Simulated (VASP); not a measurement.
# LaLu2N3 (R-3m) in VASP: single point with PBE

Aim: the single point of LaLu2N3 with PBE.

All numbers are computed with VASP 6.6.1; they aren't measurements. Logs are shortened: lines on timing, memory, paths and dates and some standing lists are left out, and cuts for length are marked.

**1. The cell of the first run**

The structure is trigonal, space group R-3m (No. 166). Conventional cell: a = 6.331 Å, b = 6.331 Å, c = 10.804 Å, α = 90.00°, β = 90.00°, γ = 120.00°. La (site symmetry -3m) has 6 N at 2.57 Å and 2 Lu at 2.98 Å within 3.4 Å. Within 3.0 Å of Lu (site symmetry 3m) lie 3 N at 2.18 Å and 1 La at 2.98 Å. N (site symmetry 2/m) has 2 Lu at 2.18 Å and 2 La at 2.57 Å within 2.9 Å.

The cell was generated, and may not be a known phase.

**2. Single point, PBE**

The input, INCAR:

```
SYSTEM = LaLu2N3
PREC = Accurate
ENCUT = 600
EDIFF = 1E-6
ISMEAR = 0
SIGMA = 0.15
LREAL = .FALSE.
LASPH = .TRUE.
NELM = 200
ALGO = Normal
ISIF = 2
LWAVE = .FALSE.
LCHARG = .FALSE.
GGA = PE
NBANDS = 47
GGA_COMPAT = .FALSE.
LMAXMIX = 6
```

The input, KPOINTS:

```
Automatic mesh
0
G
  3 3 3
  0 0 0
```

The input, POSCAR:

```
LaLu2N3
1.0
    3.1654742095      1.8275873885      3.6014787801
   -3.1654742095      1.8275873885      3.6014787801
    0.0000000000     -3.6551747724      3.6014787825
La Lu N
1 2 3
Direct
    0.0000000000      0.0000000000      0.0000000000
    0.7238497933      0.7238497933      0.7238497933
    0.2761502067      0.2761502067      0.2761502067
    0.0000000000      0.0000000000      0.5000000000
    0.5000000000      0.0000000000      0.0000000000
    0.0000000000      0.5000000000      0.0000000000
```

Potentials or basis: VASP PAW PBE potentials, release 64 (La, Lu, N).

Launch:

```
> cat potpaw_PBE.64/La/POTCAR potpaw_PBE.64/Lu/POTCAR potpaw_PBE.64/N/POTCAR > POTCAR
> mpirun -np 1 vasp_std > vasp.out
```

OUTCAR:

```text
SYSTEM = LaLu2N3
   PREC = Accurate
   ENCUT = 600
   EDIFF = 1E-6
   ISMEAR = 0
   LREAL = .FALSE.
   LASPH = .TRUE.
   NELM = 200
   ISIF = 2
   GGA = PE

 ion  position               nearest neighbor table
   1  0.000  0.000  0.000-   5 2.57   6 2.57   6 2.57   5 2.57   4 2.57   4 2.57   2 2.98   3 2.98
                             3 3.71   2 3.71   3 3.71   2 3.71   3 3.71   2 3.71
   2  0.724  0.724  0.724-   4 2.18   5 2.18   6 2.18   1 2.98   1 3.71   1 3.71   1 3.71
   3  0.276  0.276  0.276-   4 2.18   5 2.18   6 2.18   1 2.98   1 3.71   1 3.71   1 3.71
   4  0.000  0.000  0.500-   2 2.18   3 2.18   1 2.57   1 2.57
   5  0.500  0.000  0.000-   2 2.18   3 2.18   1 2.57   1 2.57
   6  0.000  0.500  0.000-   2 2.18   3 2.18   1 2.57   1 2.57

  LATTYP: Found a trigonal (rhomboedric) cell.
 ALAT       =     5.1313694115
 COS(alpha) =     0.2389012781

  Lattice vectors:

 A1 = (   3.1654742095,   1.8275873885,   3.6014787801)
 A2 = (  -3.1654742095,   1.8275873885,   3.6014787801)
 A3 = (   0.0000000000,  -3.6551747724,   3.6014787825)

Analysis of symmetry for initial positions (statically):
=====================================================================
 Subroutine PRICEL returns:
 Original cell was already a primitive cell.

 Routine SETGRP: Setting up the symmetry group for a
 trigonal (rhombohedral) supercell.

 Subroutine GETGRP returns: Found 12 space group operations
 (whereof 12 operations were pure point group operations)
 out of a pool of 12 trial point group operations.

The static configuration has the point symmetry D_3d.

Analysis of symmetry for dynamics (positions and initial velocities):
=====================================================================
 Subroutine PRICEL returns:
 Original cell was already a primitive cell.

 Routine SETGRP: Setting up the symmetry group for a
 trigonal (rhombohedral) supercell.

 Subroutine GETGRP returns: Found 12 space group operations
 (whereof 12 operations were pure point group operations)
 out of a pool of 12 trial point group operations.

The dynamic configuration has the point symmetry D_3d.

 Subroutine INISYM returns: Found 12 space group operations
 (whereof 12 operations are pure point group operations),
 and found     1 'primitive' translations

----------------------------------------------------------------------------------------

                                     Primitive cell

  volume of cell :     125.0112

  direct lattice vectors                    reciprocal lattice vectors
     3.165474210  1.827587389  3.601478780     0.157954217  0.091194910  0.092554574
    -3.165474210  1.827587389  3.601478780    -0.157954217  0.091194910  0.092554574
     0.000000000 -3.655174772  3.601478783     0.000000000 -0.182389819  0.092554574

  length of vectors
     5.131369411  5.131369411  5.131369412     0.204529693  0.204529693  0.204529693

  position of ions in fractional coordinates (direct lattice)
     0.000000000  0.000000000  0.000000000
     0.723849793  0.723849793  0.723849793
     0.276150207  0.276150207  0.276150207
     0.000000000  0.000000000  0.500000000
     0.500000000  0.000000000  0.000000000
     0.000000000  0.500000000  0.000000000

  ion indices of the primitive-cell ions
   primitive index   ion index
                 1           1
                 2           2
                 3           3
                 4           4
                 5           5
                 6           6

----------------------------------------------------------------------------------------

 KPOINTS: Automatic mesh

Automatic generation of k-mesh.
 Grid dimensions read from file:
 generate k-points for:    3    3    3

 Generating k-lattice:

  Cartesian coordinates                     Fractional coordinates (reciprocal lattice)
     0.052651406  0.030398303  0.030851525     0.333333333  0.000000000 -0.000000000
    -0.052651406  0.030398303  0.030851525     0.000000000  0.333333333 -0.000000000
     0.000000000 -0.060796606  0.030851525     0.000000000  0.000000000  0.333333333

  Length of vectors
     0.068176564  0.068176564  0.068176564

  Shift w.r.t. Gamma in fractional coordinates (k-lattice)
     0.000000000  0.000000000  0.000000000

 Subroutine IBZKPT returns following result:
 ===========================================

 Found      6 irreducible k-points:

 Following reciprocal coordinates:
            Coordinates               Weight
  0.000000  0.000000  0.000000      1.000000
  0.333333 -0.000000  0.000000      6.000000
  0.333333  0.333333  0.000000      6.000000
 -0.333333  0.333333  0.000000      6.000000
  0.333333  0.333333  0.333333      2.000000
 -0.333333  0.333333  0.333333      6.000000
   k-points           NKPTS =      6   k-points in BZ     NKDIM =      6   number of bands    NBANDS=     47
   number of dos      NEDOS =    301   number of ions     NIONS =      6
   total plane-waves  NPLWV =  74088
   dimension x,y,z NGX =    42 NGY =   42 NGZ =   42
   dimension x,y,z NGXF=    84 NGYF=   84 NGZF=   84
   ions per type =               1   2   3
   NGX,Y,Z   is equivalent  to a cutoff of  13.61, 13.61, 13.61 a.u.
   NGXF,Y,Z  is equivalent  to a cutoff of  27.21, 27.21, 27.21 a.u.
 SYSTEM =  LaLu2N3
   PREC   = accura    normal or accurate (medium, high low for compatibility)
   ISTART =      0    job   : 0-new  1-cont  2-samecut
   ICHARG =      2    charge: 1-file 2-atom 10-const
   ISPIN  =      1    spin polarized calculation?
   LNONCOLLINEAR =      F non collinear calculations
   LSORBIT =      F    spin-orbit coupling
   LASPH  =      T    aspherical Exc in radial PAW
   ENCUT  =  600.0 eV  44.10 Ry    6.64 a.u.  10.25 10.25 10.25*2*pi/ulx,y,z
   NELM   =    200;   NELMIN=  2; NELMDL= -5     # of ELM steps
   EDIFF  = 0.1E-05   stopping-criterion for ELM
   LREAL  =      F    real-space projection
   EDIFFG = 0.1E-04   stopping-criterion for IOM
   NSW    =      0    number of steps for IOM
   IBRION =     -1    ionic relax: 0-MD 1-quasi-New 2-CG
   NFREE  =      0    steps in history (QN), initial steepest desc. (CG)
   ISIF   =      2    stress and relaxation
   ISYM   =      2    0-nonsym 1-usesym 2-fastsym
   POTIM  = 0.5000    time-step for ionic-motion
   TEBEG  =    0.0;   TEEND  =   0.0 temperature during run
   PSTRESS=    0.0 pullay stress
   NELECT =      76.0000    total number of electrons
   NUPDOWN=      -1.0000    fix difference up-down
   EMIN   =  10.00;   EMAX   =-10.00  energy-range for DOS
   EFERMI =   0.00;   METHOD = LEGACY
   ISMEAR =     0;   SIGMA  =   0.15  broadening in eV -4-tet -1-fermi 0-gaus
   EFERMI_NEDOS =   21; number of points for ismear=-14 and -15
   IALGO  =     38    algorithm
   IMIX   =      4    mixing-type and parameters
     AMIX     =   0.40;   BMIX     =  1.00
     AMIX_MAG =   1.60;   BMIX_MAG =  1.00
  volume/ion in A,a.u.               =      20.84       140.60
  Fermi-wavevector in a.u.,A,eV,Ry     =   1.386851  2.620768 26.168828  1.923355
  Thomas-Fermi vector in A             =   2.511127
   LORBIT       =      0    0 simple, 1 ext, 2 COOP (PROOUT), +10 PAW based schemes
   GGA     = PE    functional components
   LHFCALC =     F    Hartree Fock is set to
   AEXX    =    0.0000 exact exchange contribution
   IVDW    =     0    specifies the selected vdW correction
   LEPSILON=     F    determine dielectric tensor
   LRPA    =     F    only Hartree local field effects (RPA)
 non-spin polarized calculation
 Gauss-broadening in eV      SIGMA  =   0.15
  energy-cutoff  :      600.00
  volume of cell :      125.01
 maximum number of plane-waves:      4173
 NGX is ok and might be reduce to    42

 number of electron      76.0000000 magnetization

 Free energy of the ion-electron system (eV)
  ---------------------------------------------------
  ext. energy  EPLUGINS =         0.00000000
  ---------------------------------------------------
  free energy    TOTEN  =       -43.36017549 eV

  energy without entropy =      -43.35130879  energy(sigma->0) =      -43.35574214

 E-fermi :   3.5893     XC(G=0):  -9.7544

 val. band max:        3.3731224538   @ k =   0.0000   0.0000   0.0000
 cond. band min:       3.6022727404   @ k =   0.3333   0.3333   0.3333
 fundamental gap:      0.2291502866
 Fermi energy:         3.5893066568

 k-point     1 :       0.0000    0.0000    0.0000
  band No.  band energies     occupation
      1     -52.1673      2.00000
      2     -52.1635      2.00000
      3     -27.7350      2.00000
      4     -23.1326      2.00000
      5     -23.1266      2.00000
      6     -22.9296      2.00000
[... 39 lines left out ...]
     46       7.2248      0.00000
     47       7.3338      0.00000

 k-point     2 :       0.3333   -0.0000    0.0000
  band No.  band energies     occupation
      1     -52.1664      2.00000
      2     -52.1644      2.00000
      3     -27.7334      2.00000
      4     -23.1473      2.00000
      5     -23.1155      2.00000
      6     -22.9084      2.00000
[... 39 lines left out ...]
     46       7.2389      0.00000
     47       7.4541      0.00000

 k-point     3 :       0.3333    0.3333    0.0000
  band No.  band energies     occupation
      1     -52.1663      2.00000
      2     -52.1644      2.00000
      3     -27.7311      2.00000
      4     -23.1614      2.00000
      5     -23.1090      2.00000
      6     -22.9389      2.00000
[... 39 lines left out ...]
     46       7.2918      0.00000
     47       7.4551      0.00000

 k-point     4 :      -0.3333    0.3333    0.0000
  band No.  band energies     occupation
      1     -52.1654      2.00000
      2     -52.1653      2.00000
      3     -27.7315      2.00000
      4     -23.1574      2.00000
      5     -23.1132      2.00000
      6     -22.9141      2.00000
[... 39 lines left out ...]
     46       7.3198      0.00000
     47       7.3969      0.00000

 k-point     5 :       0.3333    0.3333    0.3333
  band No.  band energies     occupation
      1     -52.1667      2.00000
      2     -52.1640      2.00000
      3     -27.7281      2.00000
      4     -23.1703      2.00000
      5     -23.0996      2.00000
      6     -22.9095      2.00000
[... 39 lines left out ...]
     46       7.3176      0.00000
     47       7.6027      0.00000

 k-point     6 :      -0.3333    0.3333    0.3333
  band No.  band energies     occupation
      1     -52.1660      2.00000
      2     -52.1647      2.00000
      3     -27.7288      2.00000
      4     -23.1715      2.00000
      5     -23.1027      2.00000
      6     -22.9152      2.00000
[... 39 lines left out ...]
     46       7.2515      0.00000
     47       7.3597      0.00000

------------------------ aborting loop because EDIFF is reached ----------------------------------------

  FORCE on cell =-STRESS in cart. coord.  units (eV):
  Direction    XX          YY          ZZ          XY          YZ          ZX
  --------------------------------------------------------------------------------------
  -------------------------------------------------------------------------------------
  Total        0.0336239      0.0336239      0.3165150      0.0000000      0.0000000      0.0000000
  in kB        0.4309322      0.4309322      4.0565410      0.0000000      0.0000000      0.0000000
  external PRESSURE =       1.6394685 kB  Pullay stress =       0.0000000 kB

 VOLUME and BASIS-vectors are now :
 -----------------------------------------------------------------------------
  energy-cutoff  :      600.00
  volume of cell :      125.01
      direct lattice vectors                 reciprocal lattice vectors
     3.165474210  1.827587389  3.601478780     0.157954217  0.091194910  0.092554574
    -3.165474210  1.827587389  3.601478780    -0.157954217  0.091194910  0.092554574
     0.000000000 -3.655174772  3.601478783     0.000000000 -0.182389819  0.092554574

 POSITION                                       TOTAL-FORCE (eV/Angst)
 -----------------------------------------------------------------------------------
      0.00000      0.00000      0.00000         0.000000     -0.000000     -0.000000
      0.00000      0.00000      7.82079         0.000000     -0.000000     -0.169275
      0.00000      0.00000      2.98365         0.000000      0.000000      0.169275
      0.00000     -1.82759      1.80074         0.000000     -0.000000     -0.000000
      1.58274      0.91379      1.80074        -0.000000     -0.000000     -0.000000
     -1.58274      0.91379      1.80074         0.000000     -0.000000     -0.000000
 -----------------------------------------------------------------------------------
    total drift:                                0.000000     -0.000000      0.000000

  FREE ENERGIE OF THE ION-ELECTRON SYSTEM (eV)
  ---------------------------------------------------
  free  energy   TOTEN  =       -43.3601754862 eV

  energy  without entropy=      -43.3513087925  energy(sigma->0) =      -43.35574214
```

Run time: 62 s. Hardware: 1 thread of Intel Xeon 8481C, shared host; peak memory 0.28 GiB.

Results:

```yaml
Free_energy: -43.3602 eV
Pressure: 0.2 GPa
Largest_force: 0.169 eV/Å
Band_gap_on_the_k_mesh: zero (bands 38 and 39 overlap by 0.23 eV)
```

Forces on the atoms (eV/Å):
```
La   0.000  0.000  0.000
Lu   0.000  0.000 -0.169
Lu   0.000  0.000  0.169
N    0.000  0.000  0.000
N    0.000  0.000  0.000
N    0.000  0.000  0.000
```

Stress tensor (GPa, compression positive):
```
0.04 0.00 0.00
0.00 0.04 0.00
0.00 0.00 0.41
```

Caveat: the k points lie up to 0.43 Å⁻¹ apart; semilocal functionals underestimate gaps, and a narrow one can read as zero; spin-orbit coupling is left out, which moves the levels of the heavy elements.

The gap in the log of VASP goes by the Fermi energy; the results here count the filled bands.